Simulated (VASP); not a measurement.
# BeSe3: relaxation of cell and atoms with PBE

The system is BeSe3.

```
Be Se
1.0
    -2.98525    2.98525    2.98525
     2.98525   -2.98525    2.98525
     2.98525    2.98525   -2.98525
Be Se
1 3
Direct
  0.00000 0.00000 0.00000
  0.00000 0.50000 0.50000
  0.50000 0.00000 0.50000
  0.50000 0.50000 0.00000
```

The cell was generated, and may not be a known phase.

```
Program                : VASP 6.6.1
Task                   : relaxation of cell and atoms
Functional             : PBE
Potentials or basis    : VASP PAW PBE potentials, release 64 (Be, Se)
Cutoff                 : 600 eV
k mesh                 : 5 × 5 × 5
Occupations            : gaussian, width 0.2 eV
Spin                   : no spin polarisation
Dipole correction      : no
Further INCAR settings : ALGO = Normal; EDIFF = 1e-07; IBRION = 2; EDIFFG = -0.08; NSW = 36; ISIF = 3
```

| Property | Result |
| --- | --- |
| Relaxed volume | 19.24 Å³/atom |
| Relaxed cell | a = 4.641 Å, b = 4.641 Å, c = 4.641 Å, α = 109.47°, β = 109.47°, γ = 109.47° |
| Space group after relaxing (to 0.1 Å) | Im-3m (No. 229) |
| Energy gained by relaxing | 361.1 meV/atom |
| Ionic steps | 3 |
| Pressure after relaxing | -0.1 GPa |
| Band gap on the k mesh | zero (bands 10 and 11 overlap by 1.73 eV) |

The path:
```tsv
step	energy change (eV)	largest force (eV/Å)	pressure (GPa)	volume (Å³)
1	0.0000	0.0000	-11.61	106.42
2	-1.4255	0.0000	-2.27	79.40
3	-1.4443	0.0000	-0.14	76.96
```

Final structure:
```
Be Se
1.0
    -2.67962    2.67962    2.67962
     2.67962   -2.67962    2.67962
     2.67962    2.67962   -2.67962
Be Se
1 3
Direct
  0.00000 0.00000 0.00000
  0.00000 0.50000 0.50000
  0.50000 0.00000 0.50000
  0.50000 0.50000 0.00000
```

Levels at points of the mesh, in eV from the Fermi level:
```csv
k point,band 7,band 8,band 9,band 10,band 11,band 12,band 13,band 14
"(0.00, 0.00, 0.00)",-3.26,-3.26,-3.26,-0.71,3.28,3.50,3.50,3.50
```

Run time: 98 s on 1 thread of Intel Xeon 8481C (shared host), peak memory 0.27 GiB.

Caveat: the volume moved by over 15 % at a fixed basis, so the end points are rough.
